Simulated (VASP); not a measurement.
A run of VASP 6.6.1 is set up as follows.

POSCAR

```
Mg
1.0
   -1.8000000000      1.8000000000      1.8000000000
    1.8000000000     -1.8000000000      1.8000000000
    1.8000000000      1.8000000000     -1.8000000000
Mg
1
Direct
    0.0000000000      0.0000000000      0.0000000000
```

The input INCAR.step1:

```
SYSTEM = Mg
PREC     = Accurate       ! precision mode
ENCUT    = 660            ! plane-wave cutoff, eV
ISMEAR   = -1             ! smearing method
SIGMA    = 0.1            ! smearing width, eV
LREAL    = .FALSE.        ! projectors in reciprocal space
LASPH    = .TRUE.         ! aspherical terms in the spheres
NELM     = 120            ! most SCF steps
GGA      = PE             ! functional
ALGO     = Normal         ! electronic algorithm
EDIFF    = 1E-5           ! SCF threshold, eV
LWAVE    = .TRUE.         ! write WAVECAR
LCHARG   = .FALSE.        ! write CHGCAR
GGA_COMPAT= .FALSE.      
IBRION   = 2              ! ionic algorithm
ISIF     = 3              ! what is computed and relaxed
EDIFFG   = -0.005         ! ionic threshold
NELMIN   = 4            
NSW      = 100            ! ionic steps
```

The input INCAR.step2:

```
SYSTEM = Mg
PREC     = Accurate       ! precision mode
ENCUT    = 660            ! plane-wave cutoff, eV
EDIFF    = 1E-7           ! SCF threshold, eV
ISMEAR   = -1             ! smearing method
SIGMA    = 0.1            ! smearing width, eV
LREAL    = .FALSE.        ! projectors in reciprocal space
LASPH    = .TRUE.         ! aspherical terms in the spheres
NELM     = 120            ! most SCF steps
ALGO     = Normal         ! electronic algorithm
ISIF     = 3              ! what is computed and relaxed
LWAVE    = .FALSE.        ! write WAVECAR
LCHARG   = .FALSE.        ! write CHGCAR
METAGGA  = R2SCAN         ! meta-GGA
LMIXTAU  = .TRUE.       
IBRION   = 2              ! ionic algorithm
NSW      = 80             ! ionic steps
EDIFFG   = -0.02          ! ionic threshold
ISTART   = 1            
GGA_COMPAT= .FALSE.      
NELMIN   = 4
```

File KPOINTS:

```
Automatic mesh
0
G
  9 9 9
  0 0 0
```

Potentials or basis: VASP PAW PBE potentials, release 64 (Mg).

Launch:

```sh
$ cat potpaw_PBE.64/Mg/POTCAR > POTCAR
$ cp INCAR.step1 INCAR
$ mpirun -np 1 vasp_std > vasp.out
$ cp INCAR.step2 INCAR
$ mpirun -np 1 vasp_std > vasp.out
```

(1) Estimate the band gap on the k mesh.

(2) Predict the relaxed cell.

(3) What does it give for the relaxed volume?

## Answers

(1) zero (bands 1 and 2 overlap by 2.63 eV).

(2) a = 3.078 Å, b = 3.078 Å, c = 3.078 Å, α = 109.47°, β = 109.47°, γ = 109.47°.

(3) 22.44 Å³/atom.

Caveat: the PAW data sets were made with another functional, which shifts forces and pressure a little.

The r2SCAN cell relaxation behind this took 2.3 min on one MPI rank of Intel Xeon 8259CL. The host was shared with other jobs.
